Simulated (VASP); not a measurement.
# Ba9Ti8O24 (a cell with a defect) in VASP: single point with PBE

Aim: the single point of Ba9Ti8O24 (a cell with a defect) with PBE.

Everything below comes from runs of VASP 6.6.1. Logs are shortened: lines on timing, memory, paths and dates and some standing lists are left out, and cuts for length are marked.

### Step 1. The cell of the first run

The cell holds a defect, 41 atoms: a = 7.968 Å, b = 8.037 Å, c = 8.037 Å, α = 89.82°, β = 90.00°, γ = 90.00°.

### Step 2. Single point, PBE

INCAR reads:

```
PREC = Accurate ; ENCUT = 520
EDIFF = 1E-7 ; ISMEAR = 0
SIGMA = 0.02 ; LREAL = Auto
LASPH = T ; NELM = 60
ALGO = Normal ; ISIF = 2
LWAVE = F ; LCHARG = T
GGA = PE ; LVHAR = T
NBANDS = 191 ; KPAR = 2
NCORE = 2
```

KPOINTS reads:

```
Automatic mesh
0
Gamma
  2 2 2
```

POSCAR reads:

```
Ba9Ti8O24
1.0
    7.9682000000      0.0000000000      0.0000000000
    0.0000000000      5.6741000000      5.6916000000
    0.0000000000     -5.6741000000      5.6916000000
Ba Ti O
9 8 24
Direct
   -0.0003912822     -0.0039603707      0.0059474746
    0.0026535267     -0.0194879590      0.3498396396
    0.0001971204      0.4996034846      0.0064823708
    0.0005175232      0.5008018700      0.5067769080
    0.5003654209     -0.0011965134      0.0065882064
    0.5002430130     -0.0014881810      0.5061462134
    0.5004305037      0.5011459125      0.0069818208
    0.5002338931      0.5014251783      0.5064772007
   -0.0019918343      1.0195978655      0.6620817160
    0.2586854422      0.2546220486      0.2605530444
    0.2612716824      0.2645131302      0.7704626459
    0.2620144316      0.7340094536      0.2461271718
    0.2574242735      0.7445517406      0.7556540242
    0.7434525705      0.2544042443      0.2604074924
    0.7376598831      0.2651377684      0.7698942593
    0.7396803743      0.7346198751      0.2468401591
    0.7419619460      0.7441842400      0.7561053734
    0.0000303743      0.2582210859      0.2329887513
    0.2376471974      0.2387953328      0.5012555543
    0.2567904744      0.4969755273      0.2623095501
    0.0005810790      0.2777140460      0.7814714038
    0.2630047849      0.2619439039      1.0035790075
    0.2570436894      0.5017960803      0.7486072741
    0.0002479704      0.7224580075      0.2296345227
    0.2405578332      0.7593518919      0.5051265484
    0.2698570068      0.9998293442      0.2317593621
    0.0001993174      0.7398763126      0.7749117631
    0.2621070181      0.7377746954      1.0056872058
    0.2681370386      1.0005880680      0.7782761273
    0.5005609501      0.2544767594      0.2641389508
    0.7626782005      0.2391954261      0.5024910365
    0.7441661308      0.4970150887      0.2629375080
    0.4999411071      0.2590417832      0.7470074339
    0.7375976090      0.2618322621      1.0038009818
    0.7430907152      0.5018050668      0.7489763211
    0.5005454687      0.7402978359      0.2612770299
    0.7602675852      0.7595111077      0.5057710539
    0.7326723501      0.9996043761      0.2329307634
    0.5000136663      0.7448571359      0.7471610758
    0.7385465806      0.7377887066      1.0059619186
    0.7303408642      1.0002078681      0.7790943349
```

Potentials or basis: VASP PAW PBE potentials, release 64 (Ba_sv, Ti_sv, O).

Launch:

```
$ cat potpaw_PBE.64/Ba_sv/POTCAR potpaw_PBE.64/Ti_sv/POTCAR potpaw_PBE.64/O/POTCAR > POTCAR
$ mpirun -np 4 vasp_std > vasp.out
```

OUTCAR:

```text
PREC = Accurate
   ENCUT = 520
   EDIFF = 1E-7
   ISMEAR = 0
   LREAL = Auto
   LASPH = T
   NELM = 60
   ISIF = 2
   GGA = PE

 ion  position               nearest neighbor table
   1  1.000  0.996  0.006-   2 2.77   9 2.77  27 2.78  18 2.79  38 2.80  29 2.82  41 2.82  26 2.82
                            24 2.84  21 2.89  40 2.94  28 2.95  34 2.99  22 3.00  17 3.52  13 3.52
   2  0.003  0.981  0.350-  24 2.29  26 2.34  38 2.35  18 2.42   9 2.53   1 2.77  25 2.88  37 2.91
                            12 2.98  16 3.00  19 3.05  31 3.08  10 3.09  14 3.10   4 4.05   6 4.16
   3  0.000  0.500  0.006-  24 2.54  21 2.54  18 2.66  27 2.68  40 2.83  28 2.83  34 2.83  22 2.83
                            20 2.90  32 2.90  35 2.91  23 2.91  11 3.39  15 3.40  16 3.41  12 3.41
   4  0.001  0.501  0.507-  23 2.82  25 2.82  37 2.83  35 2.83  19 2.83  31 2.83  32 2.83  20 2.83
                            21 2.84  24 2.85  27 2.89  18 2.94  13 3.47  14 3.47  10 3.48  17 3.48
   5  0.500  0.999  0.007-  26 2.58  41 2.59  38 2.60  29 2.61  40 2.83  28 2.83  34 2.84  22 2.84
                            36 2.91  30 2.92  39 2.92  33 2.95  15 3.43  11 3.43  12 3.44  16 3.44
   6  0.500  0.999  0.506-  39 2.81  25 2.82  37 2.83  30 2.83  19 2.85  31 2.85  33 2.86  41 2.86
                            29 2.86  36 2.86  26 2.87  38 2.87  10 3.44  14 3.44  17 3.45  13 3.45
   7  0.500  0.501  0.007-  40 2.69  28 2.69  34 2.70  22 2.70  36 2.81  20 2.82  32 2.83  35 2.84
                            23 2.84  39 2.86  30 2.86  33 2.86  15 3.29  12 3.29  11 3.30  16 3.30
   8  0.500  0.501  0.506-  33 2.74  23 2.75  35 2.75  36 2.75  39 2.76  32 2.76  20 2.76  30 2.78
                            25 2.93  37 2.93  31 2.97  19 2.97  12 3.38  16 3.39  17 3.40  10 3.40
   9  0.998  0.020  0.662-  21 2.29  41 2.34  29 2.35  27 2.42   2 2.53   1 2.77  31 2.87  19 2.90
[... 27 lines left out ...]
  28  0.262  0.738  0.006-  12 1.93  13 2.01   7 2.69   5 2.83   3 2.83   1 2.95
  29  0.268  0.001  0.778-  13 2.07  11 2.12   9 2.35   5 2.61   1 2.82   6 2.86
  30  0.501  0.254  0.264-  10 1.93  14 1.94   8 2.78   6 2.83   7 2.86   5 2.92
  31  0.763  0.239  0.502-  14 1.96  15 2.17   4 2.83   6 2.85   9 2.87   8 2.97   2 3.08
  32  0.744  0.497  0.263-  16 1.91  14 1.95   8 2.76   7 2.83   4 2.83   3 2.90
  33  0.500  0.259  0.747-  15 1.90  11 1.91   8 2.74   6 2.86   7 2.86   5 2.95
  34  0.738  0.262  0.004-  15 1.88  14 2.06   7 2.70   3 2.83   5 2.84   1 2.99
  35  0.743  0.502  0.749-  15 1.91  17 1.95   8 2.75   4 2.83   7 2.84   3 2.91
  36  0.501  0.740  0.261-  12 1.91  16 1.91   8 2.75   7 2.81   6 2.86   5 2.91
  37  0.760  0.760  0.506-  17 2.02  16 2.10   6 2.83   4 2.83   2 2.91   8 2.93   9 3.09
  38  0.733  1.000  0.233-  14 2.06  16 2.13   2 2.35   5 2.60   1 2.80   6 2.87
  39  0.500  0.745  0.747-  17 1.93  13 1.93   8 2.76   6 2.81   7 2.86   5 2.92
  40  0.739  0.738  0.006-  16 1.94  17 2.01   7 2.69   5 2.83   3 2.83   1 2.94
  41  0.730  0.000  0.779-  17 2.07  15 2.13   9 2.34   5 2.59   1 2.82   6 2.86

  LATTYP: Found a base centered orthorhombic cell.
 ALAT       =    11.3482000000
 B/A-ratio  =     1.0030841896
 C/A-ratio  =     0.7021554079

  Lattice vectors:

 A1 = (   0.0000000000,   5.6741000000,  -5.6916000000)
 A2 = (   0.0000000000,   5.6741000000,   5.6916000000)
 A3 = (   7.9682000000,   0.0000000000,   0.0000000000)

Analysis of symmetry for initial positions (statically):
=====================================================================
 Subroutine PRICEL returns:
 Original cell was already a primitive cell.

 Routine SETGRP: Setting up the symmetry group for a
 base centered orthorhombic supercell.

 Subroutine GETGRP returns: Found  1 space group operations
 (whereof  1 operations were pure point group operations)
 out of a pool of  8 trial point group operations.

The static configuration has the point symmetry C_1 .

Analysis of symmetry for dynamics (positions and initial velocities):
=====================================================================
 Subroutine PRICEL returns:
 Original cell was already a primitive cell.

 Routine SETGRP: Setting up the symmetry group for a
 base centered orthorhombic supercell.

 Subroutine GETGRP returns: Found  1 space group operations
 (whereof  1 operations were pure point group operations)
 out of a pool of  8 trial point group operations.

The dynamic configuration has the point symmetry C_1 .

 Subroutine INISYM returns: Found  1 space group operations
 (whereof  1 operations are pure point group operations),
 and found     1 'primitive' translations

----------------------------------------------------------------------------------------

[... 110 lines left out ...]
     0.062749429  0.000000000  0.000000000     0.500000000  0.000000000  0.000000000
     0.000000000  0.044059851  0.043924380     0.000000000  0.500000000  0.000000000
     0.000000000 -0.044059851  0.043924380     0.000000000  0.000000000  0.500000000

  Length of vectors
     0.062749429  0.062214320  0.062214320

  Shift w.r.t. Gamma in fractional coordinates (k-lattice)
     0.000000000  0.000000000  0.000000000

 Subroutine IBZKPT returns following result:
 ===========================================

 Found      8 irreducible k-points:

 Following reciprocal coordinates:
            Coordinates               Weight
  0.000000  0.000000  0.000000      1.000000
  0.500000  0.000000  0.000000      1.000000
  0.000000  0.500000  0.000000      1.000000
  0.000000  0.000000  0.500000      1.000000
  0.500000  0.500000  0.000000      1.000000
  0.500000  0.000000  0.500000      1.000000
  0.000000  0.500000  0.500000      1.000000
  0.500000  0.500000  0.500000      1.000000
   k-points           NKPTS =      8   k-points in BZ     NKDIM =      8   number of bands    NBANDS=    191
   number of dos      NEDOS =    301   number of ions     NIONS =     41
   total plane-waves  NPLWV = 216000
   dimension x,y,z NGX =    60 NGY =   60 NGZ =   60
   dimension x,y,z NGXF=   120 NGYF=  120 NGZF=  120
   ions per type =               9   8  24
   NGX,Y,Z   is equivalent  to a cutoff of  12.52, 12.41, 12.41 a.u.
   NGXF,Y,Z  is equivalent  to a cutoff of  25.04, 24.82, 24.82 a.u.
 SYSTEM =  unknown system
   PREC   = accura    normal or accurate (medium, high low for compatibility)
   ISTART =      0    job   : 0-new  1-cont  2-samecut
   ICHARG =      2    charge: 1-file 2-atom 10-const
   ISPIN  =      1    spin polarized calculation?
   LNONCOLLINEAR =      F non collinear calculations
   LSORBIT =      F    spin-orbit coupling
   LASPH  =      T    aspherical Exc in radial PAW
   ENCUT  =  520.0 eV  38.22 Ry    6.18 a.u.  14.82 14.94 14.94*2*pi/ulx,y,z
   NELM   =     60;   NELMIN=  2; NELMDL= -5     # of ELM steps
   EDIFF  = 0.1E-06   stopping-criterion for ELM
   LREAL  =      T    real-space projection
   EDIFFG = 0.1E-05   stopping-criterion for IOM
   NSW    =      0    number of steps for IOM
   IBRION =     -1    ionic relax: 0-MD 1-quasi-New 2-CG
   NFREE  =      0    steps in history (QN), initial steepest desc. (CG)
   ISIF   =      2    stress and relaxation
   ISYM   =      2    0-nonsym 1-usesym 2-fastsym
   POTIM  = 0.5000    time-step for ionic-motion
   TEBEG  =    0.0;   TEEND  =   0.0 temperature during run
   PSTRESS=    0.0 pullay stress
   NELECT =     330.0000    total number of electrons
   NUPDOWN=      -1.0000    fix difference up-down
   EMIN   =  10.00;   EMAX   =-10.00  energy-range for DOS
   EFERMI =   0.00;   METHOD = LEGACY
   ISMEAR =     0;   SIGMA  =   0.02  broadening in eV -4-tet -1-fermi 0-gaus
   EFERMI_NEDOS =   21; number of points for ismear=-14 and -15
   IALGO  =     38    algorithm
   IMIX   =      4    mixing-type and parameters
     AMIX     =   0.40;   BMIX     =  1.00
     AMIX_MAG =   1.60;   BMIX_MAG =  1.00
  volume/ion in A,a.u.               =      12.55        84.71
  Fermi-wavevector in a.u.,A,eV,Ry     =   1.411689  2.667705 27.114576  1.992865
  Thomas-Fermi vector in A             =   2.533514
   LORBIT       =      0    0 simple, 1 ext, 2 COOP (PROOUT), +10 PAW based schemes
   GGA     = PE    functional components
   LHFCALC =     F    Hartree Fock is set to
   AEXX    =    0.0000 exact exchange contribution
   IVDW    =     0    specifies the selected vdW correction
   LEPSILON=     F    determine dielectric tensor
   LRPA    =     F    only Hartree local field effects (RPA)
 non-spin polarized calculation
 Gauss-broadening in eV      SIGMA  =   0.02
  energy-cutoff  :      520.00
  volume of cell :      514.66
 maximum number of plane-waves:     13884
 NGX is ok and might be reduce to    60

 number of electron     330.0000020 magnetization

 Free energy of the ion-electron system (eV)
  ---------------------------------------------------
  ext. energy  EPLUGINS =         0.00000000
  ---------------------------------------------------
  free energy    TOTEN  =      -310.48126100 eV

  energy without entropy =     -310.48116594  energy(sigma->0) =     -310.48121347

 E-fermi :   6.4036     XC(G=0): -11.4564

 val. band max:        6.3665911631   @ k =   0.0000   0.0000   0.0000
 cond. band min:       6.4427041590   @ k =   0.5000   0.0000   0.0000
 fundamental gap:      0.0761129959
 Fermi energy:         6.4036012295

 k-point     1 :       0.0000    0.0000    0.0000
  band No.  band energies     occupation
      1     -52.0225      2.00000
      2     -52.0212      2.00000
      3     -52.0049      2.00000
      4     -52.0022      2.00000
      5     -51.9523      2.00000
      6     -51.9442      2.00000
[... 1429 lines left out ...]
    176       7.5308      0.00000
    177       7.5629      0.00000
 [bands above 177 left out]

------------------------ aborting loop because EDIFF is reached ----------------------------------------

  FORCE on cell =-STRESS in cart. coord.  units (eV):
  Direction    XX          YY          ZZ          XY          YZ          ZX
  --------------------------------------------------------------------------------------
  -------------------------------------------------------------------------------------
  Total       51.3852271     56.8356616     66.3455527      0.4261110    -15.1394116     -0.4059825
  in kB      159.9658525    176.9334412    206.5384058      1.3265139    -47.1300608     -1.2638523
  external PRESSURE =     181.1458998 kB  Pullay stress =       0.0000000 kB

 VOLUME and BASIS-vectors are now :
 -----------------------------------------------------------------------------
  energy-cutoff  :      520.00
  volume of cell :      514.66
      direct lattice vectors                 reciprocal lattice vectors
     7.968200000  0.000000000  0.000000000     0.125498858  0.000000000  0.000000000
     0.000000000  5.674100000  5.691600000     0.000000000  0.088119702  0.087848760
     0.000000000 -5.674100000  5.691600000     0.000000000 -0.088119702  0.087848760

 POSITION                                       TOTAL-FORCE (eV/Angst)
 -----------------------------------------------------------------------------------
      7.96508      5.61788      5.70291         0.002730      0.011394     -0.007671
      0.02114      3.57850      7.57183        -0.012793     -0.091657      0.076505
      0.00157      2.79802      2.88044        -0.002252      0.005730     -0.006550
      0.00412     -0.03390      5.73474        -0.015160     -0.006636     -0.013203
      3.98701      5.62993      5.72229        -0.004481      0.016237     -0.006116
      3.98604      2.79373      8.56391         0.005982      0.012864      0.026617
[... 33 lines left out ...]
      5.88489      4.15246      4.23313         0.038112      0.042301      0.018247
      5.81950     -4.41948      4.43548        -0.277794     -0.070014      0.041951
 -----------------------------------------------------------------------------------
    total drift:                               -0.011150     -0.005610      0.007212

  FREE ENERGIE OF THE ION-ELECTRON SYSTEM (eV)
  ---------------------------------------------------
  free  energy   TOTEN  =      -310.4812610010 eV

  energy  without entropy=     -310.4811659429  energy(sigma->0) =     -310.48121347
```

Wall time 9.1 min (4 MPI ranks of Oxide Virtual Turin-like, shared host); peak memory 0.48 GiB.

What came out:

```
Free energy            : -310.4813 eV
Pressure               : 18.1 GPa
Largest force          : 0.319 eV/Å
Band gap on the k mesh : zero (bands 165 and 166 overlap by 1.20 eV)
```

Forces on the atoms (eV/Å):
```
Ba   0.003  0.011 -0.008
Ba  -0.013 -0.092  0.077
Ba  -0.002  0.006 -0.007
Ba  -0.015 -0.007 -0.013
Ba  -0.004  0.016 -0.006
Ba   0.006  0.013  0.027
Ba  -0.003 -0.009 -0.037
Ba   0.004 -0.032 -0.028
Ba   0.011  0.102 -0.037
Ti  -0.018  0.024 -0.035
Ti  -0.008  0.030 -0.056
Ti  -0.013  0.007  0.014
Ti  -0.020  0.009  0.002
Ti   0.015  0.009 -0.013
Ti   0.025 -0.005 -0.049
Ti   0.010 -0.001  0.028
Ti   0.025  0.009  0.012
O    0.009  0.176  0.116
O    0.016 -0.020  0.022
O   -0.013 -0.006 -0.026
O   -0.003  0.137  0.287
O   -0.036 -0.075  0.018
O   -0.014  0.007  0.031
O    0.002 -0.138 -0.278
O   -0.001  0.000 -0.001
O    0.264  0.065 -0.040
O    0.003 -0.184 -0.113
O   -0.040  0.039  0.022
O    0.262 -0.072  0.040
O   -0.002  0.009 -0.020
O   -0.016 -0.011  0.016
O    0.017  0.008 -0.028
O   -0.004 -0.016 -0.005
O    0.034 -0.061  0.005
O    0.013  0.009  0.030
O    0.003  0.020  0.004
O   -0.001  0.008 -0.009
O   -0.249  0.055 -0.036
O   -0.006 -0.014  0.032
O    0.038  0.042  0.018
O   -0.278 -0.070  0.042
```

Caveat: the k points lie up to 0.39 Å⁻¹ apart, too coarse for converged energies and pressures of a metal; spin-orbit coupling is left out, which moves the levels of the heavy elements; semilocal functionals often make such compounds metallic where correlation or magnetic order opens a gap, which also shifts bond lengths.

The gap in the log of VASP goes by the Fermi energy; the results here count the filled bands.